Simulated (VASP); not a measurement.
# LaPSe4 (I-4) in VASP: single point with PBE

Aim: the single point of LaPSe4 with PBE.

All numbers are computed with VASP 6.6.1; they aren't measurements. Logs are shortened: lines on timing, memory, paths and dates and some standing lists are left out, and cuts for length are marked.

## 1. The cell of the first run

It takes space group I-4 (No. 82, tetragonal). The conventional cell has a = 6.837 Å, b = 6.837 Å, c = 7.369 Å, α = 90.00°, β = 90.00°, γ = 90.00°. La (site symmetry -4) has 8 Se at 3.08 to 3.51 Å and 4 P at 3.88 Å within 4.1 Å. Within 3.0 Å of P (site symmetry -4) lie 4 Se at 2.26 Å. Se (site symmetry 1) has 1 P at 2.26 Å and 1 La at 3.08 Å and 2 Se at 3.18 Å within 3.2 Å.

The cell was generated, and may not be a known phase.

## 2. Single point, PBE

File INCAR:

```
SYSTEM = LaPSe4
PREC = Accurate
ENCUT = 500
EDIFF = 1E-6
ISMEAR = 0
SIGMA = 0.15
LREAL = .FALSE.
LASPH = .TRUE.
NELM = 200
ALGO = Normal
ISIF = 2
LWAVE = .FALSE.
LCHARG = .TRUE.
GGA = PE
LELF = .TRUE.
LVHAR = .TRUE.
NBANDS = 29
GGA_COMPAT = .FALSE.
LMAXMIX = 6
```

File KPOINTS:

```
Automatic mesh
0
G
  3 3 3
  0 0 0
```

File POSCAR:

```
LaPSe4
1.0
   -3.4185290853      3.4185290853      3.6844332758
    3.4185290853     -3.4185290853      3.6844332758
    3.4185290853      3.4185290853     -3.6844332758
La P Se
1 1 4
Direct
    0.0000000000      0.0000000000      0.0000000000
    0.2500000000      0.7500000000      0.5000000000
    0.3568831713      0.4603662271      0.6076025300
    0.5396337729      0.1472363029      0.8965169442
    0.8527636971      0.7492806413      0.3923974700
    0.2507193587      0.6431168287      0.1034830558
```

Potentials or basis: VASP PAW PBE potentials, release 64 (La, P, Se).

The run is started by

```sh
> cat potpaw_PBE.64/La/POTCAR potpaw_PBE.64/P/POTCAR potpaw_PBE.64/Se/POTCAR > POTCAR
> mpirun -np 1 vasp_std > vasp.out
```

OUTCAR:

```text
SYSTEM = LaPSe4
   PREC = Accurate
   ENCUT = 500
   EDIFF = 1E-6
   ISMEAR = 0
   LREAL = .FALSE.
   LASPH = .TRUE.
   NELM = 200
   ISIF = 2
   GGA = PE

 ion  position               nearest neighbor table
   1  0.000  0.000  0.000-   6 3.08   5 3.08   3 3.08   4 3.08
   2  0.250  0.750  0.500-   3 2.26   5 2.26   4 2.26   6 2.26
   3  0.357  0.460  0.608-   2 2.26   1 3.08
   4  0.540  0.147  0.897-   2 2.26   1 3.08
   5  0.853  0.749  0.392-   2 2.26   1 3.08
   6  0.251  0.643  0.103-   2 2.26   1 3.08

  LATTYP: Found a body centered tetragonal cell.
 ALAT       =     6.8370581706
 C/A-ratio  =     1.0777832172

  Lattice vectors:

 A1 = (  -3.4185290853,   3.4185290853,   3.6844332758)
 A2 = (   3.4185290853,  -3.4185290853,   3.6844332758)
 A3 = (   3.4185290853,   3.4185290853,  -3.6844332758)

Analysis of symmetry for initial positions (statically):
=====================================================================
 Subroutine PRICEL returns:
 Original cell was already a primitive cell.

 Routine SETGRP: Setting up the symmetry group for a
 body centered tetragonal supercell.

 Subroutine GETGRP returns: Found  4 space group operations
 (whereof  4 operations were pure point group operations)
 out of a pool of 16 trial point group operations.

The static configuration has the point symmetry S_4 .

Analysis of symmetry for dynamics (positions and initial velocities):
=====================================================================
 Subroutine PRICEL returns:
 Original cell was already a primitive cell.

 Routine SETGRP: Setting up the symmetry group for a
 body centered tetragonal supercell.

 Subroutine GETGRP returns: Found  4 space group operations
 (whereof  4 operations were pure point group operations)
 out of a pool of 16 trial point group operations.

The dynamic configuration has the point symmetry S_4 .

 Subroutine INISYM returns: Found  4 space group operations
 (whereof  4 operations are pure point group operations),
 and found     1 'primitive' translations

----------------------------------------------------------------------------------------

                                     Primitive cell
[... 78 lines left out ...]
   ENCUT  =  500.0 eV  36.75 Ry    6.06 a.u.  11.08 11.08 11.08*2*pi/ulx,y,z
   NELM   =    200;   NELMIN=  2; NELMDL= -5     # of ELM steps
   EDIFF  = 0.1E-05   stopping-criterion for ELM
   LREAL  =      F    real-space projection
   EDIFFG = 0.1E-04   stopping-criterion for IOM
   NSW    =      0    number of steps for IOM
   IBRION =     -1    ionic relax: 0-MD 1-quasi-New 2-CG
   NFREE  =      0    steps in history (QN), initial steepest desc. (CG)
   ISIF   =      2    stress and relaxation
   ISYM   =      2    0-nonsym 1-usesym 2-fastsym
   POTIM  = 0.5000    time-step for ionic-motion
   TEBEG  =    0.0;   TEEND  =   0.0 temperature during run
   PSTRESS=    0.0 pullay stress
   NELECT =      40.0000    total number of electrons
   NUPDOWN=      -1.0000    fix difference up-down
   EMIN   =  10.00;   EMAX   =-10.00  energy-range for DOS
   EFERMI =   0.00;   METHOD = LEGACY
   ISMEAR =     0;   SIGMA  =   0.15  broadening in eV -4-tet -1-fermi 0-gaus
   EFERMI_NEDOS =   21; number of points for ismear=-14 and -15
   IALGO  =     38    algorithm
   IMIX   =      4    mixing-type and parameters
     AMIX     =   0.40;   BMIX     =  1.00
     AMIX_MAG =   1.60;   BMIX_MAG =  1.00
  volume/ion in A,a.u.               =      28.71       193.71
  Fermi-wavevector in a.u.,A,eV,Ry     =   1.006294  1.901621 13.777648  1.012629
  Thomas-Fermi vector in A             =   2.139028
   LORBIT       =      0    0 simple, 1 ext, 2 COOP (PROOUT), +10 PAW based schemes
   GGA     = PE    functional components
   LHFCALC =     F    Hartree Fock is set to
   AEXX    =    0.0000 exact exchange contribution
   IVDW    =     0    specifies the selected vdW correction
   LEPSILON=     F    determine dielectric tensor
   LRPA    =     F    only Hartree local field effects (RPA)
 non-spin polarized calculation
 Gauss-broadening in eV      SIGMA  =   0.15
  energy-cutoff  :      500.00
  volume of cell :      172.23
 maximum number of plane-waves:      4394
 NGX is ok and might be reduce to    48
   NGX = 23   NGY = 23   NGZ = 23

 number of electron      40.0000001 magnetization

 Free energy of the ion-electron system (eV)
  ---------------------------------------------------
  ext. energy  EPLUGINS =         0.00000000
  ---------------------------------------------------
  free energy    TOTEN  =       -29.18979360 eV

  energy without entropy =      -29.18979319  energy(sigma->0) =      -29.18979339

 E-fermi :   4.2404     XC(G=0):  -8.7732

 val. band max:        3.7737360491   @ k =   0.0000   0.0000   0.0000
 cond. band min:       4.7380332632   @ k =  -0.3333   0.3333   0.3333
 fundamental gap:      0.9642972141
 Fermi energy:         4.2404018753

 k-point     1 :       0.0000    0.0000    0.0000
  band No.  band energies     occupation
      1     -29.3377      2.00000
      2     -13.0550      2.00000
      3     -13.0550      2.00000
      4     -12.9886      2.00000
      5     -11.2647      2.00000
      6      -8.7577      2.00000
[... 181 lines left out ...]
     28       5.5730      0.00000
     29       6.1396      0.00000

------------------------ aborting loop because EDIFF is reached ----------------------------------------

  FORCE on cell =-STRESS in cart. coord.  units (eV):
  Direction    XX          YY          ZZ          XY          YZ          ZX
  --------------------------------------------------------------------------------------
  -------------------------------------------------------------------------------------
  Total       -0.0000247     -0.0000247     -0.3723537      0.0000002      0.0000000      0.0000000
  in kB       -0.0002302     -0.0002302     -3.4638336      0.0000022      0.0000000      0.0000000
  external PRESSURE =      -1.1547647 kB  Pullay stress =       0.0000000 kB

 VOLUME and BASIS-vectors are now :
 -----------------------------------------------------------------------------
  energy-cutoff  :      500.00
  volume of cell :      172.23
      direct lattice vectors                 reciprocal lattice vectors
    -3.418529085  3.418529085  3.684433276     0.000000000  0.146261736  0.135706081
     3.418529085 -3.418529085  3.684433276     0.146261736  0.000000000  0.135706081
     3.418529085  3.418529085 -3.684433276     0.146261736  0.146261736  0.000000000

 POSITION                                       TOTAL-FORCE (eV/Angst)
 -----------------------------------------------------------------------------------
      0.00000      0.00000      0.00000        -0.000000      0.000000     -0.000000
      3.41853     -0.00000      1.84222        -0.000000      0.000000     -0.000000
      2.43087      1.72335      0.77243         0.000247      0.002225      0.023789
      1.72335      4.40619     -0.77243         0.002225     -0.000247     -0.023789
      0.98766      1.69518      4.45686        -0.000247     -0.002225      0.023789
      1.69518     -0.98766      2.91200        -0.002225      0.000247     -0.023789
 -----------------------------------------------------------------------------------
    total drift:                               -0.000001     -0.000001     -0.000001

  FREE ENERGIE OF THE ION-ELECTRON SYSTEM (eV)
  ---------------------------------------------------
  free  energy   TOTEN  =       -29.1897935967 eV

  energy  without entropy=      -29.1897931924  energy(sigma->0) =      -29.18979339
```

Run time: 51 s. Hardware: 1 thread of Intel Xeon 8481C, shared host; peak memory 0.33 GiB.

Results:

```yaml
Free_energy: -29.1898 eV
Pressure: -0.1 GPa
Largest_force: 0.024 eV/Å
Band_gap_on_the_k_mesh: 0.96 eV (least direct gap 1.54 eV)
```

Forces in eV/Å, atoms in the order of the input:
```
La   0.000  0.000  0.000
P    0.000  0.000  0.000
Se   0.000  0.002  0.024
Se   0.002  0.000 -0.024
Se   0.000 -0.002  0.024
Se  -0.002  0.000 -0.024
```

Levels at points of the mesh, in eV from the valence-band top:
| k point | band 17 | band 18 | band 19 | band 20 | band 21 | band 22 | band 23 | band 24 |
| --- | --- | --- | --- | --- | --- | --- | --- | --- |
| (0.00, 0.00, 0.00) | -1.58 | -0.73 | -0.73 | 0.00 | 1.54 | 1.59 | 1.68 | 1.69 |

Caveat: spin-orbit coupling is left out, which moves the levels of the heavy elements. A k mesh can miss the band edges.
